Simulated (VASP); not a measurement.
# C (Fmmm) in VASP: notebook

C is run at these levels: LDA; tasks: single point.

Program: VASP 6.6.1. These are calculated values, not measurements. Logs are shortened: lines on timing, memory, paths and dates and some standing lists are left out, and cuts for length are marked.

## (1) The cell of the first run

Symmetry: Fmmm, No. 69, orthorhombic system. The conventional cell has a = 2.456 Å, b = 4.254 Å, c = 6.696 Å, α = 90.00°, β = 90.00°, γ = 90.00°. C (site symmetry m2m) has 3 C at 1.42 Å within 1.9 Å.

## (2) Single point, LDA

Input file INCAR:

```
SYSTEM = C
PREC = Accurate
ENCUT = 600
EDIFF = 1E-6
ISMEAR = 1
SIGMA = 0.05
LREAL = .False.
LASPH = .True.
NELM = 120
ALGO = Normal
ISIF = 2
LWAVE = .False.
LCHARG = .False.
GGA = CA
NBANDS = 11
GGA_COMPAT = .False.
```

Input file KPOINTS:

```
Automatic mesh
0
Gamma
  13 13 13
  0 0 0
```

Input file POSCAR:

```
C
1.0
    3.9665140750     -0.0000000975     -0.0000000801
    2.8259336128      2.1751296336     -0.0000000805
    1.1405805373     -0.7885600105      2.0271562066
C
2
Direct
    0.1666666667      0.8333333333      0.1666666667
    0.8333333333      0.1666666667      0.8333333333
```

Potentials or basis: VASP PAW LDA potentials, release 64 (C).

Started as:

```console
cat potpaw_LDA.64/C/POTCAR > POTCAR
mpirun -np 1 vasp_std > vasp.out
```

OUTCAR:

```text
SYSTEM = C
   PREC = Accurate
   ENCUT = 600
   EDIFF = 1E-6
   ISMEAR = 1
   LREAL = .False.
   LASPH = .True.
   NELM = 120
   ISIF = 2
   GGA = CA

 ion  position               nearest neighbor table
   1  0.167  0.833  0.167-   2 1.42   2 1.42   2 1.42
   2  0.833  0.167  0.833-   1 1.42   1 1.42   1 1.42

  LATTYP: Found a face centered orthorhombic cell.
 ALAT       =     2.4560003816
 B/A-ratio  =     1.7320843581
 C/A-ratio  =     2.7263840918

  Lattice vectors:

 A1 = (   3.9665140750,  -0.0000000975,  -0.0000000801)
 A2 = (   2.8259336128,   2.1751296336,  -0.0000000805)
 A3 = (   1.1405805373,  -0.7885600105,   2.0271562066)

Analysis of symmetry for initial positions (statically):
=====================================================================
 Subroutine PRICEL returns:
 Original cell was already a primitive cell.

 Routine SETGRP: Setting up the symmetry group for a
 face centered orthorhombic supercell.

 Subroutine GETGRP returns: Found  8 space group operations
 (whereof  8 operations were pure point group operations)
 out of a pool of  8 trial point group operations.

The static configuration has the point symmetry D_2h.

Analysis of symmetry for dynamics (positions and initial velocities):
=====================================================================
 Subroutine PRICEL returns:
 Original cell was already a primitive cell.

 Routine SETGRP: Setting up the symmetry group for a
 face centered orthorhombic supercell.

 Subroutine GETGRP returns: Found  8 space group operations
 (whereof  8 operations were pure point group operations)
 out of a pool of  8 trial point group operations.

The dynamic configuration has the point symmetry D_2h.

 Subroutine INISYM returns: Found  8 space group operations
 (whereof  8 operations are pure point group operations),
 and found     1 'primitive' translations

----------------------------------------------------------------------------------------

                                     Primitive cell

  volume of cell :      17.4897

  direct lattice vectors                    reciprocal lattice vectors
     3.966514075 -0.000000098 -0.000000080     0.252110525 -0.327542606 -0.269263591
     2.825933613  2.175129634 -0.000000080     0.000000015  0.459742701  0.178839051
     1.140580537 -0.788560011  2.027156207     0.000000010  0.000000005  0.493301892

  length of vectors
     3.966514075  3.566102874  2.456036062     0.493301892  0.493301892  0.493301892

  position of ions in fractional coordinates (direct lattice)
     0.166666667  0.833333333  0.166666667
     0.833333333  0.166666667  0.833333333

  ion indices of the primitive-cell ions
   primitive index   ion index
                 1           1
                 2           2

----------------------------------------------------------------------------------------

 KPOINTS: Automatic mesh

Automatic generation of k-mesh.
 Grid dimensions read from file:
 generate k-points for:   13   13   13

 Generating k-lattice:

  Cartesian coordinates                     Fractional coordinates (reciprocal lattice)
     0.019393117 -0.025195585 -0.020712584     0.076923077 -0.000000000  0.000000000
     0.000000001  0.035364823  0.013756850     0.000000000  0.076923077 -0.000000000
     0.000000001  0.000000000  0.037946299    -0.000000000 -0.000000000  0.076923077

  Length of vectors
     0.037946299  0.037946299  0.037946299

  Shift w.r.t. Gamma in fractional coordinates (k-lattice)
     0.000000000  0.000000000  0.000000000

 Subroutine IBZKPT returns following result:
 ===========================================

 Found    343 irreducible k-points:

 Following reciprocal coordinates:
            Coordinates               Weight
  0.000000  0.000000  0.000000      1.000000
  0.076923  0.000000 -0.000000      8.000000
  0.153846 -0.000000  0.000000      8.000000
  0.230769 -0.000000  0.000000      8.000000
  0.307692 -0.000000  0.000000      8.000000
  0.384615 -0.000000  0.000000      8.000000
[... 16 lines left out ...]
  0.384615  0.153846 -0.000000      8.000000
  0.461538  0.153846  0.000000      8.000000
 [... further k-points ...]
   k-points           NKPTS =    343   k-points in BZ     NKDIM =    343   number of bands    NBANDS=     11
   number of dos      NEDOS =    301   number of ions     NIONS =      2
   total plane-waves  NPLWV =  17920
   dimension x,y,z NGX =    32 NGY =   28 NGZ =   20
   dimension x,y,z NGXF=    64 NGYF=   56 NGZF=   40
   ions per type =               2
   NGX,Y,Z   is equivalent  to a cutoff of  13.41, 13.05, 13.54 a.u.
   NGXF,Y,Z  is equivalent  to a cutoff of  26.82, 26.11, 27.08 a.u.
 SYSTEM =  C
   PREC   = accura    normal or accurate (medium, high low for compatibility)
   ISTART =      0    job   : 0-new  1-cont  2-samecut
   ICHARG =      2    charge: 1-file 2-atom 10-const
   ISPIN  =      1    spin polarized calculation?
   LNONCOLLINEAR =      F non collinear calculations
   LSORBIT =      F    spin-orbit coupling
   LASPH  =      T    aspherical Exc in radial PAW
   ENCUT  =  600.0 eV  44.10 Ry    6.64 a.u.   7.92  7.12  4.91*2*pi/ulx,y,z
   NELM   =    120;   NELMIN=  2; NELMDL= -5     # of ELM steps
   EDIFF  = 0.1E-05   stopping-criterion for ELM
   LREAL  =      F    real-space projection
   EDIFFG = 0.1E-04   stopping-criterion for IOM
   NSW    =      0    number of steps for IOM
   IBRION =     -1    ionic relax: 0-MD 1-quasi-New 2-CG
   NFREE  =      0    steps in history (QN), initial steepest desc. (CG)
   ISIF   =      2    stress and relaxation
   ISYM   =      2    0-nonsym 1-usesym 2-fastsym
   POTIM  = 0.5000    time-step for ionic-motion
   TEBEG  =    0.0;   TEEND  =   0.0 temperature during run
   PSTRESS=    0.0 pullay stress
   NELECT =       8.0000    total number of electrons
   NUPDOWN=      -1.0000    fix difference up-down
   EMIN   =  10.00;   EMAX   =-10.00  energy-range for DOS
   EFERMI =   0.00;   METHOD = LEGACY
   ISMEAR =     1;   SIGMA  =   0.05  broadening in eV -4-tet -1-fermi 0-gaus
   EFERMI_NEDOS =   21; number of points for ismear=-14 and -15
   IALGO  =     38    algorithm
   IMIX   =      4    mixing-type and parameters
     AMIX     =   0.40;   BMIX     =  1.00
     AMIX_MAG =   1.60;   BMIX_MAG =  1.00
  volume/ion in A,a.u.               =       8.74        59.01
  Fermi-wavevector in a.u.,A,eV,Ry     =   1.261375  2.383654 21.647794  1.591068
  Thomas-Fermi vector in A             =   2.394838
   LORBIT       =      0    0 simple, 1 ext, 2 COOP (PROOUT), +10 PAW based schemes
   GGA     = CA    functional components
   LHFCALC =     F    Hartree Fock is set to
   AEXX    =    0.0000 exact exchange contribution
   IVDW    =     0    specifies the selected vdW correction
   LEPSILON=     F    determine dielectric tensor
   LRPA    =     F    only Hartree local field effects (RPA)
 non-spin polarized calculation
 Methfessel and Paxton  Order N= 1 SIGMA  =   0.05
  energy-cutoff  :      600.00
  volume of cell :       17.49
 maximum number of plane-waves:       600
   NGX = 15   NGY = 15   NGZ =  9

 number of electron       8.0000000 magnetization

 Free energy of the ion-electron system (eV)
  ---------------------------------------------------
  ext. energy  EPLUGINS =         0.00000000
  ---------------------------------------------------
  free energy    TOTEN  =       -20.22609779 eV

  energy without entropy =      -20.22611466  energy(sigma->0) =      -20.22610341

 E-fermi :   4.3874     XC(G=0): -10.7876

 val. band max:        4.3542271733   @ k =   0.4615  -0.1538   0.3077
 cond. band min:       4.7663492019   @ k =   0.0000   0.3077   0.3077
 fundamental gap:      0.4121220286
 Fermi energy:         4.3874482463

 k-point     1 :       0.0000    0.0000    0.0000
  band No.  band energies     occupation
      1     -14.8838      2.00000
      2      -1.9559      2.00000
      3       1.6390      2.00000
      4       1.6644      2.00000
      5       8.5002      0.00000
      6      12.9944      0.00000
      7      13.0687      0.00000
      8      16.0646      0.00000
      9      17.8089      0.00000
     10      27.0894      0.00000
     11      29.9193      0.00000

 k-point     2 :       0.0769    0.0000   -0.0000
  band No.  band energies     occupation
      1     -14.7380      2.00000
      2      -1.8318      2.00000
      3       1.1160      2.00000
      4       1.3515      2.00000
      5       8.7462      0.00000
      6      13.1130      0.00000
      7      13.6146      0.00000
      8      15.5508      0.00000
      9      18.0509      0.00000
     10      27.5391      0.00000
     11      28.5793      0.00000

 k-point     3 :       0.1538   -0.0000    0.0000
  band No.  band energies     occupation
      1     -14.3027      2.00000
      2      -1.4569      2.00000
      3      -0.2869      2.00000
      4       0.6405      2.00000
      5       9.4752      0.00000
      6      13.1266      0.00000
      7      14.1581      0.00000
      8      15.2237      0.00000
      9      18.8331      0.00000
     10      26.0139      0.00000
     11      28.7061      0.00000

 k-point     4 :       0.2308   -0.0000    0.0000
  band No.  band energies     occupation
      1     -13.5837      2.00000
      2      -2.1484      2.00000
      3      -0.8270      2.00000
      4      -0.1859      2.00000
      5      10.6372      0.00000
      6      12.2295      0.00000
      7      12.9528      0.00000
      8      17.4886      0.00000
      9      20.0455      0.00000
     10      23.8578      0.00000
     11      28.5376      0.00000
[... 239 lines left out ...]
 k-point    22 :       0.3077    0.1538    0.0000
  band No.  band energies     occupation
      1     -14.1870      2.00000
      2      -2.3081      2.00000
      3      -0.3116      2.00000
      4       0.6403      2.00000
      5      11.4456      0.00000
      6      13.1239      0.00000
      7      14.3126      0.00000
      8      15.2282      0.00000
      9      18.7066      0.00000
     10      26.0834      0.00000
     11      28.4694      0.00000

 k-point    23 :       0.3846    0.1538   -0.0000
  band No.  band energies     occupation
      1     -13.4564      2.00000
      2      -2.1911      2.00000
      3      -1.7191      2.00000
      4      -0.1860      2.00000
      5      12.3031      0.00000
      6      12.8034      0.00000
      7      13.2279      0.00000
      8      17.4892      0.00000
      9      19.7215      0.00000
     10      24.4970      0.00000
     11      28.2722      0.00000

 k-point    24 :       0.4615    0.1538    0.0000
  band No.  band energies     occupation
      1     -12.4635      2.00000
      2      -4.2287      2.00000
      3      -0.9207      2.00000
      4      -0.7991      2.00000
      5      10.4281      0.00000
      6      12.5967      0.00000
      7      14.6928      0.00000
      8      20.0777      0.00000
      9      20.2112      0.00000
     10      23.6436      0.00000
     11      27.2285      0.00000

 [... further k-points ...]
[... 5 lines left out ...]
  --------------------------------------------------------------------------------------
  -------------------------------------------------------------------------------------
  Total       -0.1824093     -0.4663464     -0.4964266      0.2263988     -0.0386638     -0.1548562
  in kB      -16.7099873    -42.7206455    -45.4762114     20.7397416     -3.5418778    -14.1859320
  external PRESSURE =     -34.9689481 kB  Pullay stress =       0.0000000 kB

 VOLUME and BASIS-vectors are now :
 -----------------------------------------------------------------------------
  energy-cutoff  :      600.00
  volume of cell :       17.49
      direct lattice vectors                 reciprocal lattice vectors
     3.966514075 -0.000000098 -0.000000080     0.252110525 -0.327542606 -0.269263591
     2.825933613  2.175129634 -0.000000080     0.000000015  0.459742701  0.178839051
     1.140580537 -0.788560011  2.027156207     0.000000010  0.000000005  0.493301892

 POSITION                                       TOTAL-FORCE (eV/Angst)
 -----------------------------------------------------------------------------------
      3.20613      1.68118      0.33786        -0.007928      0.010300     -0.007045
      4.72690     -0.29461      1.68930         0.007928     -0.010300      0.007045
 -----------------------------------------------------------------------------------
    total drift:                                0.000000      0.000000     -0.000000

  FREE ENERGIE OF THE ION-ELECTRON SYSTEM (eV)
  ---------------------------------------------------
  free  energy   TOTEN  =       -20.2260977866 eV

  energy  without entropy=      -20.2261146616  energy(sigma->0) =      -20.22610341
```

Wall time 39 s (1 thread of Intel Xeon 8481C, shared host); peak memory 0.18 GiB.

Results:

```
Free energy   : -20.2261 eV
Pressure      : -3.5 GPa
Largest force : 0.015 eV/Å
```

Forces on the atoms (eV/Å):
```
C   -0.008  0.010 -0.007
C    0.008 -0.010  0.007
```

Stress tensor (GPa, compression positive):
```
-1.67  2.07 -1.42
 2.07 -4.27 -0.35
-1.42 -0.35 -4.55
```

Caveat: the cell stands under tension.

## (3) Single point, LDA

Input file INCAR:

```
SYSTEM = C
ALGO = Normal ; EDIFF = 1E-6
ENCUT = 600 ; GGA = CA
GGA_COMPAT = .FALSE. ; ISIF = 2
ISMEAR = 1 ; LASPH = .TRUE.
LCHARG = .FALSE. ; LREAL = .FALSE.
LWAVE = .FALSE. ; NBANDS = 11
NELM = 120 ; PREC = Accurate
SIGMA = 0.1
```

Input file KPOINTS:

```
k-points
0
G
  13 13 13
  0 0 0
```

POSCAR is that of step 2.

Potentials or basis: VASP PAW LDA potentials, release 64 (C).

Started as:

```console
cat potpaw_LDA.64/C/POTCAR > POTCAR
mpirun -np 1 vasp_std > vasp.out
```

Wall time 72 s (1 thread of Intel Xeon 8481C, shared host); peak memory 0.18 GiB.

It converged, with:

* Free energy: -20.2261 eV
* Pressure: -3.5 GPa
* Largest force: 0.015 eV/Å

Forces in eV/Å, atoms in the order of the input:
```
C   -0.008  0.011 -0.007
C    0.008 -0.011  0.007
```

Stress tensor (GPa, compression positive):
```
-1.67  2.08 -1.42
 2.08 -4.27 -0.35
-1.42 -0.35 -4.55
```

Caveat: the cell stands under tension.
